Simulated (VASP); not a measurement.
# Si2W (MoSi2 type) (I4/mmm) in VASP: notebook

Runs on Si2W (MoSi2 type). Level: r2SCAN. Tasks: single point.

Everything below comes from runs of VASP 6.6.1. Logs are shortened: lines on timing, memory, paths and dates and some standing lists are left out, and cuts for length are marked.

## 1. The cell of the first run

Symmetry: I4/mmm, No. 139, tetragonal system. The conventional cell has a = 3.066 Å, b = 3.066 Å, c = 7.537 Å, α = 90.00°, β = 90.00°, γ = 90.00°. W (site symmetry 4/mmm) has 10 Si at 2.51 Å and 4 W at 3.07 Å within 3.3 Å. Within 3.3 Å of Si (site symmetry 4mm) lie 9 Si at 2.50 to 3.07 Å and 5 W at 2.51 Å.

## 2. Single point, r2SCAN (11.81 Å³/atom)

File POSCAR:

```
Si2W
1.0
   -1.5328158873      1.5328158873      3.7684392835
    1.5328158873     -1.5328158873      3.7684392835
    1.5328158873      1.5328158873     -3.7684392835
W Si
1 2
Direct
    0.0000000000      0.0000000000      0.0000000000
    0.3328154422      0.3328154422      0.0000000000
   -0.3328154422     -0.3328154422      0.0000000000
```

File INCAR.step1:

```
PREC = Accurate
ENCUT = 520
ISMEAR = -1
SIGMA = 0.1
LREAL = F
LASPH = T
NELM = 80
NBANDS = 18
GGA = PE
ALGO = Normal
EDIFF = 1E-4
LWAVE = T
LCHARG = F
```

File INCAR.step2:

```
PREC = Accurate
ENCUT = 520
EDIFF = 1E-6
ISMEAR = -1
SIGMA = 0.1
LREAL = F
LASPH = T
NELM = 80
ALGO = Normal
ISIF = 2
LWAVE = F
LCHARG = F
METAGGA = R2SCAN
LMIXTAU = T
NBANDS = 18
ISTART = 1
```

File KPOINTS:

```
Automatic mesh
0
Gamma
  14 14 14
```

Potentials or basis: VASP PAW PBE potentials, release 64 (W_sv, Si).

Command:

```sh
> cat potpaw_PBE.64/W_sv/POTCAR potpaw_PBE.64/Si/POTCAR > POTCAR
> cp INCAR.step1 INCAR
> mpirun -np 1 vasp_std > vasp.out
> cp INCAR.step2 INCAR
> mpirun -np 1 vasp_std > vasp.out
```

OUTCAR:

```text
PREC = Accurate
   ENCUT = 520
   EDIFF = 1E-6
   ISMEAR = -1
   LREAL = F
   LASPH = T
   NELM = 80
   ISIF = 2
   METAGGA = R2SCAN
   ISTART = 1

 ion  position               nearest neighbor table
   1  0.000  0.000  0.000-   3 2.51   2 2.51   3 2.51   2 2.51   3 2.51   2 2.51   2 2.51   3 2.51
                             2 2.51   3 2.51
   2  0.333  0.333  0.000-   3 2.50   3 2.50   3 2.50   3 2.50   1 2.51   1 2.51   1 2.51   1 2.51
                             1 2.51   3 2.52
   3  0.667  0.667  0.000-   2 2.50   2 2.50   2 2.50   2 2.50   1 2.51   1 2.51   1 2.51   1 2.51
                             1 2.51   2 2.52

  LATTYP: Found a body centered tetragonal cell.
 ALAT       =     3.0656317746
 C/A-ratio  =     2.4585074533

  Lattice vectors:

 A1 = (  -1.5328158873,   1.5328158873,   3.7684392835)
 A2 = (   1.5328158873,  -1.5328158873,   3.7684392835)
 A3 = (   1.5328158873,   1.5328158873,  -3.7684392835)

Analysis of symmetry for initial positions (statically):
=====================================================================
 Subroutine PRICEL returns:
 Original cell was already a primitive cell.

 Routine SETGRP: Setting up the symmetry group for a
 body centered tetragonal supercell.

 Subroutine GETGRP returns: Found 16 space group operations
 (whereof 16 operations were pure point group operations)
 out of a pool of 16 trial point group operations.

The static configuration has the point symmetry D_4h.

Analysis of symmetry for dynamics (positions and initial velocities):
=====================================================================
 Subroutine PRICEL returns:
 Original cell was already a primitive cell.

 Routine SETGRP: Setting up the symmetry group for a
 body centered tetragonal supercell.

 Subroutine GETGRP returns: Found 16 space group operations
 (whereof 16 operations were pure point group operations)
 out of a pool of 16 trial point group operations.

The dynamic configuration has the point symmetry D_4h.

 Subroutine INISYM returns: Found 16 space group operations
 (whereof 16 operations are pure point group operations),
 and found     1 'primitive' translations

----------------------------------------------------------------------------------------

                                     Primitive cell

  volume of cell :      35.4162

  direct lattice vectors                    reciprocal lattice vectors
    -1.532815887  1.532815887  3.768439283     0.000000000  0.326197037  0.132680922
     1.532815887 -1.532815887  3.768439283     0.326197037  0.000000000  0.132680922
     1.532815887  1.532815887 -3.768439283     0.326197037  0.326197037  0.000000000

  length of vectors
     4.347434154  4.347434154  4.347434154     0.352148738  0.352148738  0.461312273

  position of ions in fractional coordinates (direct lattice)
     0.000000000  0.000000000  0.000000000
     0.332815442  0.332815442  0.000000000
     0.667184558  0.667184558  0.000000000

  ion indices of the primitive-cell ions
   primitive index   ion index
                 1           1
                 2           2
                 3           3

----------------------------------------------------------------------------------------

 KPOINTS: Automatic mesh

Automatic generation of k-mesh.
 Grid dimensions read from file:
 generate k-points for:   14   14   14

 Generating k-lattice:

  Cartesian coordinates                     Fractional coordinates (reciprocal lattice)
     0.000000000  0.023299788  0.009477209     0.071428571  0.000000000 -0.000000000
     0.023299788  0.000000000  0.009477209     0.000000000  0.071428571 -0.000000000
     0.023299788  0.023299788  0.000000000     0.000000000  0.000000000  0.071428571

  Length of vectors
     0.025153481  0.025153481  0.032950877

  Shift w.r.t. Gamma in fractional coordinates (k-lattice)
     0.000000000  0.000000000  0.000000000

 Subroutine IBZKPT returns following result:
 ===========================================

 Found    244 irreducible k-points:

 Following reciprocal coordinates:
            Coordinates               Weight
  0.000000  0.000000  0.000000      1.000000
  0.071429 -0.000000  0.000000      8.000000
  0.142857 -0.000000  0.000000      8.000000
  0.214286  0.000000  0.000000      8.000000
  0.285714 -0.000000  0.000000      8.000000
  0.357143 -0.000000  0.000000      8.000000
[... 16 lines left out ...]
  0.214286  0.142857  0.000000     16.000000
  0.285714  0.142857  0.000000     16.000000
 [... further k-points ...]
   k-points           NKPTS =    244   k-points in BZ     NKDIM =    244   number of bands    NBANDS=     18
   number of dos      NEDOS =    301   number of ions     NIONS =      3
   total plane-waves  NPLWV =  32768
   dimension x,y,z NGX =    32 NGY =   32 NGZ =   32
   dimension x,y,z NGXF=    64 NGYF=   64 NGZF=   64
   ions per type =               1   2
   NGX,Y,Z   is equivalent  to a cutoff of  12.24, 12.24, 12.24 a.u.
   NGXF,Y,Z  is equivalent  to a cutoff of  24.47, 24.47, 24.47 a.u.
 SYSTEM =  unknown system
   PREC   = accura    normal or accurate (medium, high low for compatibility)
   ISTART =      1    job   : 0-new  1-cont  2-samecut
   ICHARG =      0    charge: 1-file 2-atom 10-const
   ISPIN  =      1    spin polarized calculation?
   LNONCOLLINEAR =      F non collinear calculations
   LSORBIT =      F    spin-orbit coupling
   LASPH  =      T    aspherical Exc in radial PAW
   ENCUT  =  520.0 eV  38.22 Ry    6.18 a.u.   8.08  8.08  8.08*2*pi/ulx,y,z
   NELM   =     80;   NELMIN=  2; NELMDL=  0     # of ELM steps
   EDIFF  = 0.1E-05   stopping-criterion for ELM
   LREAL  =      F    real-space projection
   EDIFFG = 0.1E-04   stopping-criterion for IOM
   NSW    =      0    number of steps for IOM
   IBRION =     -1    ionic relax: 0-MD 1-quasi-New 2-CG
   NFREE  =      0    steps in history (QN), initial steepest desc. (CG)
   ISIF   =      2    stress and relaxation
   ISYM   =      2    0-nonsym 1-usesym 2-fastsym
   POTIM  = 0.5000    time-step for ionic-motion
   TEBEG  =    0.0;   TEEND  =   0.0 temperature during run
   PSTRESS=    0.0 pullay stress
   NELECT =      22.0000    total number of electrons
   NUPDOWN=      -1.0000    fix difference up-down
   EMIN   =  10.00;   EMAX   =-10.00  energy-range for DOS
   EFERMI =   0.00;   METHOD = LEGACY
   ISMEAR =    -1;   SIGMA  =   0.10  broadening in eV -4-tet -1-fermi 0-gaus
   EFERMI_NEDOS =   21; number of points for ismear=-14 and -15
   IALGO  =     38    algorithm
   IMIX   =      4    mixing-type and parameters
     AMIX     =   0.40;   BMIX     =  1.00
     AMIX_MAG =   1.60;   BMIX_MAG =  1.00
  volume/ion in A,a.u.               =      11.81        79.67
  Fermi-wavevector in a.u.,A,eV,Ry     =   1.396846  2.639656 26.547402  1.951179
  Thomas-Fermi vector in A             =   2.520160
   LORBIT       =      0    0 simple, 1 ext, 2 COOP (PROOUT), +10 PAW based schemes
   METAGGA = R2SCAN    functional components
   LHFCALC =     F    Hartree Fock is set to
   AEXX    =    0.0000 exact exchange contribution
   IVDW    =     0    specifies the selected vdW correction
   LEPSILON=     F    determine dielectric tensor
   LRPA    =     F    only Hartree local field effects (RPA)
 non-spin polarized calculation
  energy-cutoff  :      520.00
  volume of cell :       35.42
 maximum number of plane-waves:       970
   NGX = 17   NGY = 17   NGZ = 17

 number of electron      22.0000000 magnetization

 Free energy of the ion-electron system (eV)
  ---------------------------------------------------
  ext. energy  EPLUGINS =         0.00000000
  ---------------------------------------------------
  free energy    TOTEN  =       -69.27971370 eV

  energy without entropy =      -69.27253316  energy(sigma->0) =      -69.27612343

 E-fermi :  13.9673     XC(G=0): -14.2243

 val. band max:       13.9668779849   @ k =  -0.4286   0.5000   0.2857
 cond. band min:      13.9832915840   @ k =   0.5000   0.5000   0.2857
 fundamental gap:      0.0164135991
 Fermi energy:        13.9672926938

 k-point     1 :       0.0000    0.0000    0.0000
  band No.  band energies     occupation
      1     -61.5182      2.00000
      2     -25.3282      2.00000
      3     -25.1737      2.00000
      4     -25.1737      2.00000
      5      -2.1408      2.00000
      6       5.7636      2.00000
[... 10 lines left out ...]
     17      20.7794      0.00000
     18      20.7795      0.00000

 k-point     2 :       0.0714   -0.0000    0.0000
  band No.  band energies     occupation
      1     -61.5173      2.00000
      2     -25.3266      2.00000
      3     -25.1944      2.00000
      4     -25.1717      2.00000
      5      -2.0238      2.00000
      6       5.8014      2.00000
[... 10 lines left out ...]
     17      20.7956      0.00000
     18      21.1664      0.00000

 k-point     3 :       0.1429   -0.0000    0.0000
  band No.  band energies     occupation
      1     -61.5148      2.00000
      2     -25.3223      2.00000
      3     -25.2523      2.00000
      4     -25.1663      2.00000
      5      -1.6782      2.00000
      6       5.8854      2.00000
[... 10 lines left out ...]
     17      21.0401      0.00000
     18      22.0185      0.00000

 k-point     4 :       0.2143    0.0000    0.0000
  band No.  band energies     occupation
      1     -61.5111      2.00000
      2     -25.3356      2.00000
      3     -25.3151      2.00000
      4     -25.1585      2.00000
      5      -1.1203      2.00000
      6       5.8889      2.00000
[... 10 lines left out ...]
     17      21.9666      0.00000
     18      23.0947      0.00000

 k-point     5 :       0.2857   -0.0000    0.0000
  band No.  band energies     occupation
      1     -61.5072      2.00000
      2     -25.4256      2.00000
      3     -25.3085      2.00000
      4     -25.1498      2.00000
      5      -0.3758      2.00000
      6       5.5215      2.00000
[... 10 lines left out ...]
     17      22.8373      0.00000
     18      23.8212      0.00000

 k-point     6 :       0.3571   -0.0000    0.0000
  band No.  band energies     occupation
      1     -61.5035      2.00000
      2     -25.5058      2.00000
      3     -25.3020      2.00000
      4     -25.1420      2.00000
      5       0.5201      2.00000
      6       4.7374      2.00000
[... 10 lines left out ...]
     17      22.3915      0.00000
     18      23.9525      0.00000

 k-point     7 :       0.4286    0.0000    0.0000
  band No.  band energies     occupation
      1     -61.5010      2.00000
      2     -25.5607      2.00000
      3     -25.2975      2.00000
      4     -25.1365      2.00000
      5       1.5124      2.00000
      6       3.7752      2.00000
[... 10 lines left out ...]
     17      22.0285      0.00000
     18      22.5180      0.00000

 k-point     8 :       0.5000    0.0000   -0.0000
  band No.  band energies     occupation
      1     -61.5001      2.00000
      2     -25.5802      2.00000
      3     -25.2959      2.00000
      4     -25.1346      2.00000
      5       2.2958      2.00000
      6       2.9990      2.00000
[... 10 lines left out ...]
     17      21.7828      0.00000
     18      21.9143      0.00000
[... 229 lines left out ...]
     17      21.4314      0.00000
     18      23.1480      0.00000

 k-point    20 :      -0.1429    0.0714   -0.0000
  band No.  band energies     occupation
      1     -61.5139      2.00000
      2     -25.3188      2.00000
      3     -25.2501      2.00000
      4     -25.1866      2.00000
      5      -1.6327      2.00000
      6       6.1468      2.00000
[... 10 lines left out ...]
     17      20.9451      0.00000
     18      22.1528      0.00000

 k-point    21 :      -0.0714    0.0714    0.0000
  band No.  band energies     occupation
      1     -61.5164      2.00000
      2     -25.3241      2.00000
      3     -25.1940      2.00000
      4     -25.1908      2.00000
      5      -1.9423      2.00000
      6       5.9491      2.00000
[... 10 lines left out ...]
     17      20.8627      0.00000
     18      21.3622      0.00000

 k-point    22 :       0.1429    0.1429    0.0000
  band No.  band energies     occupation
      1     -61.5114      2.00000
      2     -25.3192      2.00000
      3     -25.2489      2.00000
      4     -25.2393      2.00000
      5      -1.1023      2.00000
      6       5.5613      2.00000
[... 10 lines left out ...]
     17      21.6154      0.00000
     18      22.1009      0.00000

 k-point    23 :       0.2143    0.1429    0.0000
  band No.  band energies     occupation
      1     -61.5078      2.00000
      2     -25.3280      2.00000
      3     -25.3111      2.00000
      4     -25.2349      2.00000
      5      -0.5111      2.00000
      6       5.4342      2.00000
[... 10 lines left out ...]
     17      21.2137      0.00000
     18      23.2584      0.00000

 k-point    24 :       0.2857    0.1429    0.0000
  band No.  band energies     occupation
      1     -61.5038      2.00000
      2     -25.4157      2.00000
      3     -25.3047      2.00000
      4     -25.2253      2.00000
      5       0.2449      2.00000
      6       5.1900      2.00000
[... 10 lines left out ...]
     17      21.9494      0.00000
     18      23.6890      0.00000

 [... further k-points ...]

------------------------ aborting loop because EDIFF is reached ----------------------------------------

  FORCE on cell =-STRESS in cart. coord.  units (eV):
  Direction    XX          YY          ZZ          XY          YZ          ZX
  --------------------------------------------------------------------------------------
  -------------------------------------------------------------------------------------
  Total        8.7849831      8.7849831      8.7000584      0.0000000     -0.0000000     -0.0000000
  in kB      397.4202683    397.4202683    393.5783950      0.0000000     -0.0000000     -0.0000000
  external PRESSURE =     396.1396439 kB  Pullay stress =       0.0000000 kB

 VOLUME and BASIS-vectors are now :
 -----------------------------------------------------------------------------
  energy-cutoff  :      520.00
  volume of cell :       35.42
      direct lattice vectors                 reciprocal lattice vectors
    -1.532815887  1.532815887  3.768439283     0.000000000  0.326197037  0.132680922
     1.532815887 -1.532815887  3.768439283     0.326197037  0.000000000  0.132680922
     1.532815887  1.532815887 -3.768439283     0.326197037  0.326197037  0.000000000

 POSITION                                       TOTAL-FORCE (eV/Angst)
 -----------------------------------------------------------------------------------
      0.00000      0.00000      0.00000        -0.000000     -0.000000      0.000000
      0.00000      0.00000      2.50839         0.000000      0.000000     -0.012810
      0.00000      0.00000      5.02849        -0.000000     -0.000000      0.012810
 -----------------------------------------------------------------------------------
    total drift:                                0.000000     -0.000000      0.000000

  FREE ENERGIE OF THE ION-ELECTRON SYSTEM (eV)
  ---------------------------------------------------
  free  energy   TOTEN  =       -69.2797136960 eV

  energy  without entropy=      -69.2725331600  energy(sigma->0) =      -69.27612343
```

Wall time 5.2 min (1 thread of Intel Xeon 6975P-C (Granite Rapids), shared host); peak memory 0.28 GiB.

What came out:

| Quantity | Value |
| --- | --- |
| Free energy | -69.2797 eV |
| Pressure | 39.6 GPa |
| Largest force | 0.013 eV/Å |
| Band gap on the k mesh | zero (bands 11 and 12 overlap by 1.67 eV) |

Forces in eV/Å, atoms in the order of the input:
```
W    0.000  0.000  0.000
Si   0.000  0.000 -0.013
Si   0.000  0.000  0.013
```

Levels at points of the mesh, in eV from the Fermi level:
```csv
k point,band 9,band 10,band 11,band 12,band 13,band 14
"(0.00, 0.00, 0.00)",-3.46,-3.46,0.79,2.44,3.79,3.79
"(0.50, 0.00, 0.00)",-3.48,-3.33,-0.69,3.15,3.65,4.36
"(0.50, 0.50, 0.00)",-5.71,-4.16,-1.90,3.43,3.98,4.15
"(0.50, 0.50, 0.50)",-0.92,-0.92,-0.67,-0.67,1.04,5.22
```

Caveat: the cell stands under pressure; the PAW data sets were made with another functional, which shifts forces and pressure a little; spin-orbit coupling is left out, which moves the levels of the heavy elements.

## 3. Single point, r2SCAN

POSCAR is that of step 2.

File INCAR.step1:

```
SYSTEM = Si2W
PREC     = Accurate       ! precision mode
ENCUT    = 520            ! plane-wave cutoff, eV
ISMEAR   = -4             ! smearing method
SIGMA    = 0.1            ! smearing width, eV
LREAL    = .FALSE.        ! projectors in reciprocal space
LASPH    = .TRUE.         ! aspherical terms in the spheres
NELM     = 80             ! most SCF steps
NBANDS   = 18             ! bands
GGA      = PE             ! functional
ALGO     = Normal         ! electronic algorithm
EDIFF    = 1E-4           ! SCF threshold, eV
LWAVE    = .TRUE.         ! write WAVECAR
LCHARG   = .FALSE.        ! write CHGCAR
```

File INCAR.step2:

```
SYSTEM = Si2W
PREC     = Accurate       ! precision mode
ENCUT    = 520            ! plane-wave cutoff, eV
EDIFF    = 1E-6           ! SCF threshold, eV
ISMEAR   = -4             ! smearing method
SIGMA    = 0.1            ! smearing width, eV
LREAL    = .FALSE.        ! projectors in reciprocal space
LASPH    = .TRUE.         ! aspherical terms in the spheres
NELM     = 80             ! most SCF steps
ALGO     = Normal         ! electronic algorithm
ISIF     = 2              ! what is computed and relaxed
LWAVE    = .FALSE.        ! write WAVECAR
LCHARG   = .TRUE.         ! write CHGCAR
METAGGA  = R2SCAN         ! meta-GGA
LMIXTAU  = .TRUE.       
LELF     = .TRUE.         ! ELF
LVHAR    = .TRUE.       
NBANDS   = 18             ! bands
ISTART   = 1
```

File KPOINTS:

```
Automatic mesh
0
G
  14 14 14
  0 0 0
```

Potentials or basis: VASP PAW PBE potentials, release 64 (W_sv, Si).

Command:

```sh
> cat potpaw_PBE.64/W_sv/POTCAR potpaw_PBE.64/Si/POTCAR > POTCAR
> cp INCAR.step1 INCAR
> mpirun -np 1 vasp_std > vasp.out
> cp INCAR.step2 INCAR
> mpirun -np 1 vasp_std > vasp.out
```

Wall time 4.1 min (1 thread of Intel Xeon 6975P-C (Granite Rapids), shared host); peak memory 0.29 GiB.

The run converged. Its results:

- Free energy: -69.2685 eV
- Pressure: 39.7 GPa
- Largest force: 0.012 eV/Å
- Band gap on the k mesh: zero (bands 11 and 12 overlap by 1.67 eV)

Forces in eV/Å, atoms in the order of the input:
```
W    0.000  0.000  0.000
Si   0.000  0.000  0.012
Si   0.000  0.000 -0.012
```

Stress tensor (GPa, compression positive):
```
39.88  0.00  0.00
 0.00 39.88  0.00
 0.00  0.00 39.21
```

Levels at points of the mesh, in eV from the Fermi level:
```
           k point  band 8  band 9  band 10  band 11  band 12  band 13  band 14  band 15
(0.00, 0.00, 0.00)   -3.87   -3.46    -3.46     0.80     2.43     3.80     3.80     3.97
(0.50, 0.00, 0.00)   -5.64   -3.48    -3.33    -0.69     3.15     3.66     4.36     5.78
(0.50, 0.50, 0.00)   -5.94   -5.71    -4.16    -1.90     3.43     3.99     4.15     4.43
(0.50, 0.50, 0.50)   -3.23   -0.92    -0.92    -0.66    -0.66     1.04     5.22     6.49
```

Caveat: the cell stands under pressure; the PAW data sets were made with another functional, which shifts forces and pressure a little; spin-orbit coupling is left out, which moves the levels of the heavy elements; tetrahedron occupations give inexact forces and stress in metals.
